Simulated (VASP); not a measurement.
# Fe in VASP: notebook

Fe is run at these levels: PBEsol; tasks: single point, relaxation of cell and atoms.

All numbers are computed with VASP 6.6.1; they aren't measurements. Logs are shortened: lines on timing, memory, paths and dates and some standing lists are left out, and cuts for length are marked.

## (1) The cell of the first run

The structure is cubic, space group Fm-3m (No. 225). The conventional cell has a = 3.407 Å, b = 3.407 Å, c = 3.407 Å, α = 90.00°, β = 90.00°, γ = 90.00°. Fe (site symmetry m-3m) has 12 Fe at 2.41 Å within 3.2 Å.

## (2) Single point, PBEsol

INCAR reads:

```
SYSTEM = Fe
  PREC = Accurate
  ENCUT = 520
  EDIFF = 1E-6
  ISMEAR = -1
  SIGMA = 0.1
  LREAL = .FALSE.
  LASPH = .TRUE.
  NELM = 60
  ALGO = Normal
  ISIF = 2
  LWAVE = .FALSE.
  LCHARG = .FALSE.
  GGA = PS
  NBANDS = 10
```

KPOINTS reads:

```
regular mesh
0
G
  15 15 15
  0 0 0
```

POSCAR reads:

```
Fe
1.0
    0.0000000000      1.7033324621      1.7033324621
    1.7033324621      0.0000000000      1.7033324621
    1.7033324621      1.7033324621      0.0000000000
Fe
1
Direct
    0.0000000000      0.0000000000      0.0000000000
```

Potentials or basis: VASP PAW PBE potentials, release 64 (Fe).

The run is started by

```bash
$ cat potpaw_PBE.64/Fe/POTCAR > POTCAR
$ mpirun -np 1 vasp_std > vasp.out
```

OUTCAR:

```text
SYSTEM = Fe
   PREC = Accurate
   ENCUT = 520
   EDIFF = 1E-6
   ISMEAR = -1
   LREAL = .FALSE.
   LASPH = .TRUE.
   NELM = 60
   ISIF = 2
   GGA = PS

 ion  position               nearest neighbor table
   1  0.000  0.000  0.000-

  LATTYP: Found a face centered cubic cell.
 ALAT       =     3.4066649242

  Lattice vectors:

 A1 = (   0.0000000000,   1.7033324621,   1.7033324621)
 A2 = (   1.7033324621,   0.0000000000,   1.7033324621)
 A3 = (   1.7033324621,   1.7033324621,   0.0000000000)

Analysis of symmetry for initial positions (statically):
=====================================================================
 Subroutine PRICEL returns:
 Original cell was already a primitive cell.

 Routine SETGRP: Setting up the symmetry group for a
 face centered cubic supercell.

 Subroutine GETGRP returns: Found 48 space group operations
 (whereof 48 operations were pure point group operations)
 out of a pool of 48 trial point group operations.

The static configuration has the point symmetry O_h .

Analysis of symmetry for dynamics (positions and initial velocities):
=====================================================================
 Subroutine PRICEL returns:
 Original cell was already a primitive cell.

 Routine SETGRP: Setting up the symmetry group for a
 face centered cubic supercell.

 Subroutine GETGRP returns: Found 48 space group operations
 (whereof 48 operations were pure point group operations)
 out of a pool of 48 trial point group operations.

The dynamic configuration has the point symmetry O_h .

 Subroutine INISYM returns: Found 48 space group operations
 (whereof 48 operations are pure point group operations),
 and found     1 'primitive' translations

----------------------------------------------------------------------------------------

                                     Primitive cell

  volume of cell :       9.8839

  direct lattice vectors                    reciprocal lattice vectors
     0.000000000  1.703332462  1.703332462    -0.293542225  0.293542225  0.293542225
     1.703332462  0.000000000  1.703332462     0.293542225 -0.293542225  0.293542225
     1.703332462  1.703332462  0.000000000     0.293542225  0.293542225 -0.293542225

  length of vectors
     2.408875869  2.408875869  2.408875869     0.508430047  0.508430047  0.508430047

  position of ions in fractional coordinates (direct lattice)
     0.000000000  0.000000000  0.000000000

  ion indices of the primitive-cell ions
   primitive index   ion index
                 1           1

[... 72 lines left out ...]
   LREAL  =      F    real-space projection
   EDIFFG = 0.1E-04   stopping-criterion for IOM
   NSW    =      0    number of steps for IOM
   IBRION =     -1    ionic relax: 0-MD 1-quasi-New 2-CG
   NFREE  =      0    steps in history (QN), initial steepest desc. (CG)
   ISIF   =      2    stress and relaxation
   ISYM   =      2    0-nonsym 1-usesym 2-fastsym
   POTIM  = 0.5000    time-step for ionic-motion
   TEBEG  =    0.0;   TEEND  =   0.0 temperature during run
   PSTRESS=    0.0 pullay stress
   NELECT =       8.0000    total number of electrons
   NUPDOWN=      -1.0000    fix difference up-down
   EMIN   =  10.00;   EMAX   =-10.00  energy-range for DOS
   EFERMI =   0.00;   METHOD = LEGACY
   ISMEAR =    -1;   SIGMA  =   0.10  broadening in eV -4-tet -1-fermi 0-gaus
   EFERMI_NEDOS =   21; number of points for ismear=-14 and -15
   IALGO  =     38    algorithm
   IMIX   =      4    mixing-type and parameters
     AMIX     =   0.40;   BMIX     =  1.00
     AMIX_MAG =   1.60;   BMIX_MAG =  1.00
  volume/ion in A,a.u.               =       9.88        66.70
  Fermi-wavevector in a.u.,A,eV,Ry     =   1.525675  2.883108 31.670072  2.327685
  Thomas-Fermi vector in A             =   2.633813
   LORBIT       =      0    0 simple, 1 ext, 2 COOP (PROOUT), +10 PAW based schemes
   GGA     = PS    functional components
   LHFCALC =     F    Hartree Fock is set to
   AEXX    =    0.0000 exact exchange contribution
   IVDW    =     0    specifies the selected vdW correction
   LEPSILON=     F    determine dielectric tensor
   LRPA    =     F    only Hartree local field effects (RPA)
 non-spin polarized calculation
  energy-cutoff  :      520.00
  volume of cell :        9.88
 maximum number of plane-waves:       283
 NGX is ok and might be reduce to    18
   NGX =  9   NGY =  9   NGZ =  9

 number of electron       8.0000003 magnetization

 Free energy of the ion-electron system (eV)
  ---------------------------------------------------
  ext. energy  EPLUGINS =         0.00000000
  ---------------------------------------------------
  free energy    TOTEN  =        -8.88032013 eV

  energy without entropy =       -8.82894242  energy(sigma->0) =       -8.85463127

 E-fermi :   7.0323     XC(G=0): -14.1325

 val. band max:        7.0270583008   @ k =  -0.3333   0.4000   0.0667
 cond. band min:       7.0400573721   @ k =   0.1333   0.0667   0.0000
 fundamental gap:      0.0129990713
 Fermi energy:         7.0322769260

 k-point     1 :       0.0000    0.0000    0.0000
  band No.  band energies     occupation
      1      -2.0430      2.00000
      2       5.3140      2.00000
      3       5.3140      2.00000
      4       5.3140      2.00000
      5       6.9634      1.33140
      6       6.9634      1.33140
      7      30.6452      0.00000
      8      36.3668      0.00000
      9      36.3668      0.00000
     10      36.3668      0.00000
[... 287 lines left out ...]
 k-point    24 :       0.2000    0.1333    0.0000
  band No.  band energies     occupation
      1      -0.3978      2.00000
      2       4.5628      2.00000
      3       5.8220      1.99999
      4       5.8857      1.99998
      5       6.4153      1.99582
      6       7.2333      0.23636
      7      28.6618      0.00000
      8      30.8024      0.00000
      9      31.8599      0.00000
     10      33.5862      0.00000

 [... further k-points ...]
[... 5 lines left out ...]
  --------------------------------------------------------------------------------------
  -------------------------------------------------------------------------------------
  Total       -0.0262298     -0.0262298     -0.0262298     -0.0000000     -0.0000000     -0.0000000
  in kB       -4.2518384     -4.2518384     -4.2518384     -0.0000000     -0.0000000     -0.0000000
  external PRESSURE =      -4.2518384 kB  Pullay stress =       0.0000000 kB

 VOLUME and BASIS-vectors are now :
 -----------------------------------------------------------------------------
  energy-cutoff  :      520.00
  volume of cell :        9.88
      direct lattice vectors                 reciprocal lattice vectors
     0.000000000  1.703332462  1.703332462    -0.293542225  0.293542225  0.293542225
     1.703332462  0.000000000  1.703332462     0.293542225 -0.293542225  0.293542225
     1.703332462  1.703332462  0.000000000     0.293542225  0.293542225 -0.293542225

 POSITION                                       TOTAL-FORCE (eV/Angst)
 -----------------------------------------------------------------------------------
      0.00000      0.00000      0.00000        -0.000000      0.000000      0.000000
 -----------------------------------------------------------------------------------
    total drift:                                0.000000     -0.000000      0.000000

  FREE ENERGIE OF THE ION-ELECTRON SYSTEM (eV)
  ---------------------------------------------------
  free  energy   TOTEN  =        -8.8803201254 eV

  energy  without entropy=       -8.8289424230  energy(sigma->0) =       -8.85463127
```

stdout:

```text
POSCAR found type information on POSCAR Fe
 POSCAR found :  1 types and       1 ions
 scaLAPACK will be used
 -----------------------------------------------------------------------------
|                                                                             |
|                                                                             |
|     You enforced a specific xc type in the INCAR file but a different       |
|     I HOPE YOU KNOW WHAT YOU ARE DOING!                                     |
|                                                                             |
 -----------------------------------------------------------------------------

 LDA part: xc-table for (Slater+PW92), standard interpolation
 POSCAR, INCAR and KPOINTS ok, starting setup
 FFT: planning ... GRIDC
 FFT: planning ... GRID_SOFT
 FFT: planning ... GRID
 WAVECAR not read
 entering main loop
```

Wall time 4.9 s (1 thread of AMD EPYC 9R45 (Zen 5), shared host); peak memory 0.1 GiB.

Results:

- Free energy: -8.8803 eV
- Pressure: -0.4 GPa
- Band gap on the k mesh: zero (band 4 reaches 8.33 eV, above the bottom of band 5 at 6.16 eV)

Levels at points of the mesh, in eV from the Fermi level:
| k point | band 2 | band 3 | band 4 | band 5 | band 6 | band 7 |
| --- | --- | --- | --- | --- | --- | --- |
| (0.00, 0.00, 0.00) | -1.72 | -1.72 | -1.72 | -0.07 | -0.07 | 23.61 |

Caveat: the PAW data sets were made with another functional, which shifts forces and pressure a little; the run has no spin polarisation.

## (3) Single point, PBEsol (volume scaled by 0.88)

INCAR is that of step 2.

KPOINTS reads:

```
regular mesh
0
G
  18 18 18
  0 0 0
```

POSCAR reads:

```
Fe
1.0
    0.0000000000      1.6322761964      1.6322761964
    1.6322761964      0.0000000000      1.6322761964
    1.6322761964      1.6322761964      0.0000000000
Fe
1
Direct
    0.0000000000      0.0000000000      0.0000000000
```

Potentials or basis: VASP PAW PBE potentials, release 64 (Fe).

The run is started by

```bash
$ cat potpaw_PBE.64/Fe/POTCAR > POTCAR
$ mpirun -np 1 vasp_std > vasp.out
```

OUTCAR:

```text
SYSTEM = Fe
   PREC = Accurate
   ENCUT = 520
   EDIFF = 1E-6
   ISMEAR = -1
   LREAL = .FALSE.
   LASPH = .TRUE.
   NELM = 60
   ISIF = 2
   GGA = PS

 ion  position               nearest neighbor table
   1  0.000  0.000  0.000-

  LATTYP: Found a face centered cubic cell.
 ALAT       =     3.2645523928

  Lattice vectors:

 A1 = (   0.0000000000,   1.6322761964,   1.6322761964)
 A2 = (   1.6322761964,   0.0000000000,   1.6322761964)
 A3 = (   1.6322761964,   1.6322761964,   0.0000000000)

Analysis of symmetry for initial positions (statically):
=====================================================================
 Subroutine PRICEL returns:
 Original cell was already a primitive cell.

 Routine SETGRP: Setting up the symmetry group for a
 face centered cubic supercell.

 Subroutine GETGRP returns: Found 48 space group operations
 (whereof 48 operations were pure point group operations)
 out of a pool of 48 trial point group operations.

The static configuration has the point symmetry O_h .

Analysis of symmetry for dynamics (positions and initial velocities):
=====================================================================
 Subroutine PRICEL returns:
 Original cell was already a primitive cell.

 Routine SETGRP: Setting up the symmetry group for a
 face centered cubic supercell.

 Subroutine GETGRP returns: Found 48 space group operations
 (whereof 48 operations were pure point group operations)
 out of a pool of 48 trial point group operations.

The dynamic configuration has the point symmetry O_h .

 Subroutine INISYM returns: Found 48 space group operations
 (whereof 48 operations are pure point group operations),
 and found     1 'primitive' translations

----------------------------------------------------------------------------------------

                                     Primitive cell

  volume of cell :       8.6978

  direct lattice vectors                    reciprocal lattice vectors
[... 105 lines left out ...]
     AMIX_MAG =   1.60;   BMIX_MAG =  1.00
  volume/ion in A,a.u.               =       8.70        58.70
  Fermi-wavevector in a.u.,A,eV,Ry     =   1.592091  3.008615 34.487412  2.534753
  Thomas-Fermi vector in A             =   2.690530
   LORBIT       =      0    0 simple, 1 ext, 2 COOP (PROOUT), +10 PAW based schemes
   GGA     = PS    functional components
   LHFCALC =     F    Hartree Fock is set to
   AEXX    =    0.0000 exact exchange contribution
   IVDW    =     0    specifies the selected vdW correction
   LEPSILON=     F    determine dielectric tensor
   LRPA    =     F    only Hartree local field effects (RPA)
 non-spin polarized calculation
  energy-cutoff  :      520.00
  volume of cell :        8.70
 maximum number of plane-waves:       259
 NGX is ok and might be reduce to    18
   NGX =  9   NGY =  9   NGZ =  9

 number of electron       8.0000006 magnetization

 Free energy of the ion-electron system (eV)
  ---------------------------------------------------
  ext. energy  EPLUGINS =         0.00000000
  ---------------------------------------------------
  free energy    TOTEN  =        -8.70446879 eV

  energy without entropy =       -8.66002716  energy(sigma->0) =       -8.68224797

 E-fermi :   8.6229     XC(G=0): -14.9038

 val. band max:        8.6086459073   @ k =   0.3333   0.2778   0.0000
 cond. band min:       8.6278858340   @ k =   0.3333   0.2778   0.0556
 fundamental gap:      0.0192399267
 Fermi energy:         8.6229258079

 k-point     1 :       0.0000    0.0000    0.0000
  band No.  band energies     occupation
      1      -1.1946      2.00000
      2       6.5500      2.00000
      3       6.5500      2.00000
      4       6.5500      2.00000
      5       8.5467      1.36348
      6       8.5467      1.36348
      7      33.2959      0.00000
      8      39.9868      0.00000
      9      39.9868      0.00000
     10      39.9868      0.00000
[... 287 lines left out ...]
 k-point    24 :      -0.2222    0.0556    0.0000
  band No.  band energies     occupation
      1       1.3509      2.00000
      2       5.8321      2.00000
      3       6.8862      2.00000
      4       6.9827      2.00000
      5       8.3689      1.85388
      6       8.9803      0.05459
      7      27.6273      0.00000
      8      33.3866      0.00000
      9      38.1057      0.00000
     10      41.0083      0.00000

 [... further k-points ...]
[... 5 lines left out ...]
  --------------------------------------------------------------------------------------
  -------------------------------------------------------------------------------------
  Total        2.9154356      2.9154356      2.9154356     -0.0000000     -0.0000000      0.0000000
  in kB      537.0356255    537.0356255    537.0356255     -0.0000000     -0.0000000      0.0000000
  external PRESSURE =     537.0356255 kB  Pullay stress =       0.0000000 kB

 VOLUME and BASIS-vectors are now :
 -----------------------------------------------------------------------------
  energy-cutoff  :      520.00
  volume of cell :        8.70
      direct lattice vectors                 reciprocal lattice vectors
     0.000000000  1.632276196  1.632276196    -0.306320708  0.306320708  0.306320708
     1.632276196  0.000000000  1.632276196     0.306320708 -0.306320708  0.306320708
     1.632276196  1.632276196  0.000000000     0.306320708  0.306320708 -0.306320708

 POSITION                                       TOTAL-FORCE (eV/Angst)
 -----------------------------------------------------------------------------------
      0.00000      0.00000      0.00000         0.000000     -0.000000      0.000000
 -----------------------------------------------------------------------------------
    total drift:                                0.000000     -0.000000      0.000000

  FREE ENERGIE OF THE ION-ELECTRON SYSTEM (eV)
  ---------------------------------------------------
  free  energy   TOTEN  =        -8.7044687911 eV

  energy  without entropy=       -8.6600271550  energy(sigma->0) =       -8.68224797
```

OSZICAR:

```text
N       E                     dE             d eps       ncg     rms          rms(c)
DAV:   1     0.161833486042E+02    0.16183E+02   -0.44926E+03  4190   0.111E+03
DAV:   2    -0.973261220171E+01   -0.25916E+02   -0.24382E+02  3946   0.136E+02
DAV:   3    -0.102307678633E+02   -0.49816E+00   -0.49601E+00  4258   0.236E+01
DAV:   4    -0.102323857657E+02   -0.16179E-02   -0.16177E-02  4156   0.123E+00
DAV:   5    -0.102323951205E+02   -0.93548E-05   -0.93559E-05  4182   0.923E-02    0.157E+01
DAV:   6    -0.878916922810E+01    0.14432E+01   -0.93004E+00  4192   0.506E+01    0.943E-01
DAV:   7    -0.872929542298E+01    0.59874E-01   -0.16416E-01  4294   0.699E+00    0.106E+00
DAV:   8    -0.870824974700E+01    0.21046E-01   -0.71959E-03  5354   0.623E-01    0.379E-01
DAV:   9    -0.870447263551E+01    0.37771E-02   -0.19826E-03  4346   0.392E-01    0.469E-02
DAV:  10    -0.870446910710E+01    0.35284E-05   -0.18102E-05  5014   0.545E-02    0.781E-03
DAV:  11    -0.870446879113E+01    0.31597E-06   -0.61708E-07  2482   0.800E-03
   1 F= -.87044688E+01 E0= -.86822480E+01  d E =-.444416E-01
```

Wall time 6.8 s (1 thread of AMD EPYC 9R45 (Zen 5), shared host); peak memory 0.1 GiB.

What came out:

```
Free energy            : -8.7045 eV
Pressure               : 53.7 GPa
Band gap on the k mesh : zero (band 4 reaches 10.26 eV, above the bottom of band 5 at 7.73 eV)
```

Levels at points of the mesh, in eV from the Fermi level:
| k point | band 2 | band 3 | band 4 | band 5 | band 6 | band 7 |
| --- | --- | --- | --- | --- | --- | --- |
| (0.00, 0.00, 0.00) | -2.07 | -2.07 | -2.07 | -0.08 | -0.08 | 24.67 |
| (0.50, 0.00, 0.00) | -2.20 | -2.20 | 0.22 | 1.29 | 1.29 | 10.11 |
| (0.50, 0.50, 0.00) | -5.32 | 1.25 | 1.64 | 1.64 | 3.77 | 13.70 |

Caveat: the PAW data sets were made with another functional, which shifts forces and pressure a little; the run has no spin polarisation.

(Continued in part 2 of 2.)
